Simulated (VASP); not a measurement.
# ScBiO3 (R3c) in VASP: single point with LDA

Aim: the single point of ScBiO3 with LDA.

Program: VASP 6.6.1. These are calculated values, not measurements. Logs are shortened: lines on timing, memory, paths and dates and some standing lists are left out, and cuts for length are marked.

### 1 The cell of the first run

It takes space group R3c (No. 161, trigonal). The conventional cell has a = 5.713 Å, b = 5.713 Å, c = 14.307 Å, α = 90.00°, β = 90.00°, γ = 120.00°. Sc (site symmetry 3) has 6 O at 2.07 to 2.12 Å within 2.7 Å. Bi (site symmetry 3) has 12 O at 2.39 to 3.35 Å and 7 Sc at 3.39 to 3.57 Å within 3.6 Å. O (site symmetry 1) has 2 Sc at 2.07 to 2.12 Å and 2 Bi at 2.39 to 2.68 Å within 2.7 Å.

### 2 Single point, LDA (atoms displaced along a vibrational mode)

Contents of INCAR:

```
SYSTEM = ScBiO3
ALGO     = Normal         ! electronic algorithm
EDIFF    = 1E-6           ! SCF threshold, eV
ENCUT    = 600            ! plane-wave cutoff, eV
GGA_COMPAT= .False.      
ISIF     = 2              ! what is computed and relaxed
ISMEAR   = 0              ! smearing method
LASPH    = .True.         ! aspherical terms in the spheres
LCHARG   = .False.        ! write CHGCAR
LREAL    = .False.        ! projectors in reciprocal space
LWAVE    = .False.        ! write WAVECAR
NBANDS   = 55             ! bands
NELM     = 120            ! most SCF steps
PREC     = Accurate       ! precision mode
SIGMA    = 0.01           ! smearing width, eV
```

Contents of KPOINTS:

```
k-points
0
Gamma
  6 6 6
  0 0 0
```

Contents of POSCAR:

```
ScBiO3
1.0
    2.8565426403      1.6492256623      4.7689214561
   -2.8565426403      1.6492256623      4.7689214561
    0.0000000000     -3.2984513246      4.7689214561
Sc Bi O
2 2 6
Direct
    0.2177682498      0.2177682498      0.2177682498
    0.7177682498      0.7177682498      0.7177682498
   -0.0194429600     -0.0194429600     -0.0194429600
    0.4805570400      0.4805570400      0.4805570400
    0.4503516138      0.8804485365      0.0492995598
    0.3804485365      0.9503516138      0.5492995598
    0.9503516138      0.5492995598      0.3804485365
    0.8804485365      0.0492995598      0.4503516138
    0.0492995598      0.4503516138      0.8804485365
    0.5492995598      0.3804485365      0.9503516138
```

Potentials or basis: VASP PAW LDA potentials, release 64 (Sc_sv, Bi_d, O).

Launch:

```bash
$ cat potpaw_LDA.64/Sc_sv/POTCAR potpaw_LDA.64/Bi_d/POTCAR potpaw_LDA.64/O/POTCAR > POTCAR
$ mpirun -np 1 vasp_std > vasp.out
```

OUTCAR:

```text
SYSTEM = ScBiO3
   EDIFF = 1E-6
   ENCUT = 600
   ISIF = 2
   ISMEAR = 0
   LASPH = .True.
   LREAL = .False.
   NELM = 120
   PREC = Accurate

 ion  position               nearest neighbor table
   1  0.218  0.218  0.218-  10 2.07   6 2.07   7 2.07   8 2.12   9 2.12   5 2.12   3 3.39   4 3.45
                             4 3.45   4 3.45   3 3.57   3 3.57   3 3.57
   2  0.718  0.718  0.718-   8 2.07   5 2.07   9 2.07  10 2.12   7 2.12   6 2.12   4 3.39   3 3.45
                             3 3.45   3 3.45   4 3.57   4 3.57   4 3.57
   3  0.981  0.981  0.981-   7 2.39   6 2.39  10 2.39   8 2.68   9 2.68   5 2.68   1 3.39   2 3.45
                             2 3.45   2 3.45   1 3.57   1 3.57   1 3.57
   4  0.481  0.481  0.481-   9 2.39   5 2.39   8 2.39  10 2.68   7 2.68   6 2.68   2 3.39   1 3.45
                             1 3.45   1 3.45   2 3.57   2 3.57   2 3.57
   5  0.450  0.880  0.049-   2 2.07   1 2.12   4 2.39   3 2.68
   6  0.380  0.950  0.549-   1 2.07   2 2.12   3 2.39   4 2.68
   7  0.950  0.549  0.380-   1 2.07   2 2.12   3 2.39   4 2.68
   8  0.880  0.049  0.450-   2 2.07   1 2.12   4 2.39   3 2.68
   9  0.049  0.450  0.880-   2 2.07   1 2.12   4 2.39   3 2.68
  10  0.549  0.380  0.950-   1 2.07   2 2.12   3 2.39   4 2.68

  LATTYP: Found a trigonal (rhomboedric) cell.
 ALAT       =     5.7984819561
 COS(alpha) =     0.5146189709

  Lattice vectors:

 A1 = (   2.8565426403,   1.6492256623,   4.7689214561)
 A2 = (  -2.8565426403,   1.6492256623,   4.7689214561)
 A3 = (   0.0000000000,  -3.2984513246,   4.7689214561)

Analysis of symmetry for initial positions (statically):
=====================================================================
 Subroutine PRICEL returns:
 Original cell was already a primitive cell.

 Routine SETGRP: Setting up the symmetry group for a
 trigonal (rhombohedral) supercell.

 Subroutine GETGRP returns: Found  6 space group operations
 (whereof  3 operations were pure point group operations)
 out of a pool of 12 trial point group operations.

The static configuration has the point symmetry C_3 .
 The point group associated with its full space group is C_3v.

Analysis of symmetry for dynamics (positions and initial velocities):
=====================================================================
 Subroutine PRICEL returns:
 Original cell was already a primitive cell.

 Routine SETGRP: Setting up the symmetry group for a
 trigonal (rhombohedral) supercell.

 Subroutine GETGRP returns: Found  6 space group operations
 (whereof  3 operations were pure point group operations)
 out of a pool of 12 trial point group operations.

The dynamic configuration has the point symmetry C_3 .
 The point group associated with its full space group is C_3v.

 Subroutine INISYM returns: Found  6 space group operations
 (whereof  3 operations are pure point group operations),
 and found     1 'primitive' translations

----------------------------------------------------------------------------------------

                                     Primitive cell

  volume of cell :     134.8007

  direct lattice vectors                    reciprocal lattice vectors
     2.856542640  1.649225662  4.768921456     0.175036771  0.101057527  0.069897006
    -2.856542640  1.649225662  4.768921456    -0.175036771  0.101057527  0.069897006
     0.000000000 -3.298451325  4.768921456     0.000000000 -0.202115054  0.069897006

  length of vectors
     5.798481956  5.798481956  5.798481956     0.213859969  0.213859969  0.213859969

  position of ions in fractional coordinates (direct lattice)
     0.217768250  0.217768250  0.217768250
     0.717768250  0.717768250  0.717768250
     0.980557040  0.980557040  0.980557040
     0.480557040  0.480557040  0.480557040
     0.450351614  0.880448536  0.049299560
     0.380448536  0.950351614  0.549299560
     0.950351614  0.549299560  0.380448536
     0.880448536  0.049299560  0.450351614
     0.049299560  0.450351614  0.880448536
     0.549299560  0.380448536  0.950351614

  ion indices of the primitive-cell ions
   primitive index   ion index
                 1           1
                 2           2
                 3           3
                 4           4
                 5           5
                 6           6
                 7           7
                 8           8
                 9           9
                10          10

----------------------------------------------------------------------------------------

 KPOINTS: k-points

Automatic generation of k-mesh.
 Grid dimensions read from file:
 generate k-points for:    6    6    6

 Generating k-lattice:

  Cartesian coordinates                     Fractional coordinates (reciprocal lattice)
     0.029172795  0.016842921  0.011649501     0.166666667  0.000000000  0.000000000
    -0.029172795  0.016842921  0.011649501     0.000000000  0.166666667  0.000000000
     0.000000000 -0.033685842  0.011649501     0.000000000  0.000000000  0.166666667

  Length of vectors
     0.035643328  0.035643328  0.035643328

  Shift w.r.t. Gamma in fractional coordinates (k-lattice)
     0.000000000  0.000000000  0.000000000

 Subroutine IBZKPT returns following result:
 ===========================================

 Found     32 irreducible k-points:

 Following reciprocal coordinates:
            Coordinates               Weight
  0.000000  0.000000  0.000000      1.000000
  0.166667 -0.000000  0.000000      6.000000
  0.333333 -0.000000  0.000000      6.000000
  0.500000 -0.000000  0.000000      3.000000
  0.166667  0.166667  0.000000      6.000000
  0.333333  0.166667  0.000000     12.000000
[... 16 lines left out ...]
  0.500000  0.500000  0.166667      6.000000
 -0.333333  0.500000  0.166667     12.000000
 [... further k-points ...]
   k-points           NKPTS =     32   k-points in BZ     NKDIM =     32   number of bands    NBANDS=     55
   number of dos      NEDOS =    301   number of ions     NIONS =     10
   total plane-waves  NPLWV = 110592
   dimension x,y,z NGX =    48 NGY =   48 NGZ =   48
   dimension x,y,z NGXF=    96 NGYF=   96 NGZF=   96
   ions per type =               2   2   6
   NGX,Y,Z   is equivalent  to a cutoff of  13.76, 13.76, 13.76 a.u.
   NGXF,Y,Z  is equivalent  to a cutoff of  27.52, 27.52, 27.52 a.u.
 SYSTEM =  ScBiO3
   PREC   = accura    normal or accurate (medium, high low for compatibility)
   ISTART =      0    job   : 0-new  1-cont  2-samecut
   ICHARG =      2    charge: 1-file 2-atom 10-const
   ISPIN  =      1    spin polarized calculation?
   LNONCOLLINEAR =      F non collinear calculations
   LSORBIT =      F    spin-orbit coupling
   LASPH  =      T    aspherical Exc in radial PAW
   ENCUT  =  600.0 eV  44.10 Ry    6.64 a.u.  11.58 11.58 11.58*2*pi/ulx,y,z
   NELM   =    120;   NELMIN=  2; NELMDL= -5     # of ELM steps
   EDIFF  = 0.1E-05   stopping-criterion for ELM
   LREAL  =      F    real-space projection
   EDIFFG = 0.1E-04   stopping-criterion for IOM
   NSW    =      0    number of steps for IOM
   IBRION =     -1    ionic relax: 0-MD 1-quasi-New 2-CG
   NFREE  =      0    steps in history (QN), initial steepest desc. (CG)
   ISIF   =      2    stress and relaxation
   ISYM   =      2    0-nonsym 1-usesym 2-fastsym
   POTIM  = 0.5000    time-step for ionic-motion
   TEBEG  =    0.0;   TEEND  =   0.0 temperature during run
   PSTRESS=    0.0 pullay stress
   NELECT =      88.0000    total number of electrons
   NUPDOWN=      -1.0000    fix difference up-down
   EMIN   =  10.00;   EMAX   =-10.00  energy-range for DOS
   EFERMI =   0.00;   METHOD = LEGACY
   ISMEAR =     0;   SIGMA  =   0.01  broadening in eV -4-tet -1-fermi 0-gaus
   EFERMI_NEDOS =   21; number of points for ismear=-14 and -15
   IALGO  =     38    algorithm
   IMIX   =      4    mixing-type and parameters
     AMIX     =   0.40;   BMIX     =  1.00
     AMIX_MAG =   1.60;   BMIX_MAG =  1.00
  volume/ion in A,a.u.               =      13.48        90.97
  Fermi-wavevector in a.u.,A,eV,Ry     =   1.420163  2.683720 27.441102  2.016864
  Thomas-Fermi vector in A             =   2.541108
   LORBIT       =      0    0 simple, 1 ext, 2 COOP (PROOUT), +10 PAW based schemes
   GGA     = CA    functional components
   LHFCALC =     F    Hartree Fock is set to
   AEXX    =    0.0000 exact exchange contribution
   IVDW    =     0    specifies the selected vdW correction
   LEPSILON=     F    determine dielectric tensor
   LRPA    =     F    only Hartree local field effects (RPA)
 non-spin polarized calculation
 Gauss-broadening in eV      SIGMA  =   0.01
  energy-cutoff  :      600.00
  volume of cell :      134.80
 maximum number of plane-waves:      4543
 NGX is ok and might be reduce to    48
   NGX = 23   NGY = 23   NGZ = 23

 number of electron      88.0000013 magnetization

 Free energy of the ion-electron system (eV)
  ---------------------------------------------------
  ext. energy  EPLUGINS =         0.00000000
  ---------------------------------------------------
  free energy    TOTEN  =       -80.55703563 eV

  energy without entropy =      -80.55703563  energy(sigma->0) =      -80.55703563

 E-fermi :   4.7503     XC(G=0): -11.5740

 val. band max:        4.6451859692   @ k =   0.5000   0.5000   0.1667
 cond. band min:       6.9415174437   @ k =   0.5000   0.5000   0.5000
 fundamental gap:      2.2963314745
 Fermi energy:         4.7503302299

 k-point     1 :       0.0000    0.0000    0.0000
  band No.  band energies     occupation
      1     -41.7751      2.00000
      2     -41.7667      2.00000
      3     -20.9813      2.00000
      4     -20.9813      2.00000
      5     -20.9786      2.00000
      6     -20.8413      2.00000
[... 47 lines left out ...]
     54      10.6791      0.00000
     55      10.6791      0.00000

 k-point     2 :       0.1667   -0.0000    0.0000
  band No.  band energies     occupation
      1     -41.7745      2.00000
      2     -41.7672      2.00000
      3     -20.9740      2.00000
      4     -20.9721      2.00000
      5     -20.9671      2.00000
      6     -20.8540      2.00000
[... 47 lines left out ...]
     54      10.6430      0.00000
     55      10.6592      0.00000

 k-point     3 :       0.3333   -0.0000    0.0000
  band No.  band energies     occupation
      1     -41.7729      2.00000
      2     -41.7688      2.00000
      3     -20.9515      2.00000
      4     -20.9469      2.00000
      5     -20.9396      2.00000
      6     -20.8835      2.00000
[... 1152 lines left out ...]
 k-point    23 :       0.5000    0.5000    0.1667
  band No.  band energies     occupation
      1     -41.7720      2.00000
      2     -41.7696      2.00000
      3     -20.9816      2.00000
      4     -20.9743      2.00000
      5     -20.9737      2.00000
      6     -20.8481      2.00000
[... 47 lines left out ...]
     54      10.5052      0.00000
     55      10.5569      0.00000

 k-point    24 :      -0.3333    0.5000    0.1667
  band No.  band energies     occupation
      1     -41.7715      2.00000
      2     -41.7701      2.00000
      3     -20.9902      2.00000
      4     -20.9856      2.00000
      5     -20.9474      2.00000
      6     -20.8745      2.00000
[... 47 lines left out ...]
     54      10.4314      0.00000
     55      10.5856      0.00000

 [... further k-points ...]

------------------------ aborting loop because EDIFF is reached ----------------------------------------

  FORCE on cell =-STRESS in cart. coord.  units (eV):
  Direction    XX          YY          ZZ          XY          YZ          ZX
  --------------------------------------------------------------------------------------
  -------------------------------------------------------------------------------------
  Total       -6.9786520     -6.9786520     -9.0745165      0.0000000      0.0000000      0.0000000
  in kB      -82.9449424    -82.9449424   -107.8553920      0.0000000      0.0000000      0.0000000
  external PRESSURE =     -91.2484256 kB  Pullay stress =       0.0000000 kB

 VOLUME and BASIS-vectors are now :
 -----------------------------------------------------------------------------
  energy-cutoff  :      600.00
  volume of cell :      134.80
      direct lattice vectors                 reciprocal lattice vectors
     2.856542640  1.649225662  4.768921456     0.175036771  0.101057527  0.069897006
    -2.856542640  1.649225662  4.768921456    -0.175036771  0.101057527  0.069897006
     0.000000000 -3.298451325  4.768921456     0.000000000 -0.202115054  0.069897006

 POSITION                                       TOTAL-FORCE (eV/Angst)
 -----------------------------------------------------------------------------------
      0.00000      0.00000      3.11556         0.000000      0.000000     -0.090769
      0.00000      0.00000     10.26894         0.000000      0.000000     -0.090769
      0.00000      0.00000     14.02860         0.000000      0.000000      0.928343
      0.00000      0.00000      6.87522         0.000000     -0.000000      0.928343
     -1.22859      2.03218      6.58159         0.071460     -0.534727     -0.279191
     -1.62795      0.38295      8.96605        -0.071460     -0.534727     -0.279191
      1.14562      1.21837      8.96605        -0.427358      0.329250     -0.279191
      2.37421      0.04790      6.58159        -0.498817      0.205478     -0.279191
     -1.14562     -2.08008      6.58159         0.427358      0.329250     -0.279191
      0.48233     -1.60132      8.96605         0.498817      0.205478     -0.279191
 -----------------------------------------------------------------------------------
    total drift:                                0.000000      0.000000     -0.001553

  FREE ENERGIE OF THE ION-ELECTRON SYSTEM (eV)
  ---------------------------------------------------
  free  energy   TOTEN  =       -80.5570356254 eV

  energy  without entropy=      -80.5570356254  energy(sigma->0) =      -80.55703563
```

It took 11 min on 1 thread of Intel Xeon 8259CL, shared host; peak memory 0.41 GiB.

Results:

```
Free energy            : -80.5570 eV
Pressure               : -9.1 GPa
Largest force          : 0.928 eV/Å
Band gap on the k mesh : 2.30 eV (least direct gap 2.34 eV)
```

Forces on the atoms (eV/Å):
```
Sc   0.000  0.000 -0.091
Sc   0.000  0.000 -0.091
Bi   0.000  0.000  0.928
Bi   0.000  0.000  0.928
O    0.071 -0.535 -0.279
O   -0.071 -0.535 -0.279
O   -0.427  0.329 -0.279
O   -0.499  0.205 -0.279
O    0.427  0.329 -0.279
O    0.499  0.205 -0.279
```

Stress tensor (GPa, compression positive):
```
 -8.29   0.00   0.00
  0.00  -8.29   0.00
  0.00   0.00 -10.79
```

Caveat: the cell differs from its parent crystal (atoms displaced along a vibrational mode); the cell stands under tension; spin-orbit coupling is left out, which moves the levels of the heavy elements. A k mesh can miss the band edges.
